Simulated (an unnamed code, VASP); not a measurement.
One calculation of AlPt, two programs

```
Al Pt
1.0
     0.00000    2.56705    2.56705
     2.56705    0.00000    2.56705
     2.56705    2.56705    0.00000
Al Pt
1 1
Direct
  0.50000 0.50000 0.50000
  0.00000 0.00000 0.00000
```

Change from the starting cell: species swapped into the PbSe type (Fm-3m, No. 225).

Alike in both runs: functional PBE; k mesh 6 × 6 × 6; occupations gaussian, width 0.1 eV; no spin polarisation.

The unnamed code relaxed the structure, and its values are those at the end. VASP's run is a single point on that final structure, the one shown.

|  | VASP | unnamed code |
| --- | --- | --- |
| version | VASP 6.6.1 | unnamed code |
| potentials or method | VASP PAW PBE potentials, release 64 (Al, Pt) | scalar-relativistic, plane waves, PAW |
| plane-wave cutoff (eV) | 500 | 420 |
| valence electrons in the cell | 13 | 21 |

```tsv
	VASP	unnamed code	unnamed code less VASP
gap on the k mesh at the Fermi level (eV)	none	none	-
pressure (GPa)	-0.3	-0.2	+0.08
```

A gap of «none» marks a metal or a gap that the smearing closes. VASP's potentials hold 13 valence electrons a cell and the unnamed code's 21, so a difference there can come from the potentials and not from the codes.

Neither program's run includes spin-orbit coupling.

Run times:

- unnamed code: 2.3 s of wall time on 1 thread of an Intel Xeon Platinum 8375C (Ice Lake), started by `dft run input.yaml --threads 1 --pin off --max-ram 2560MiB --backend cpu --events-out ev --progress --plain --runs-dir out`.

Each time is that of a single run on a shared host, so it is rough. The unnamed code's time covers its whole relaxation, of 4 steps. The unnamed code was a development build.
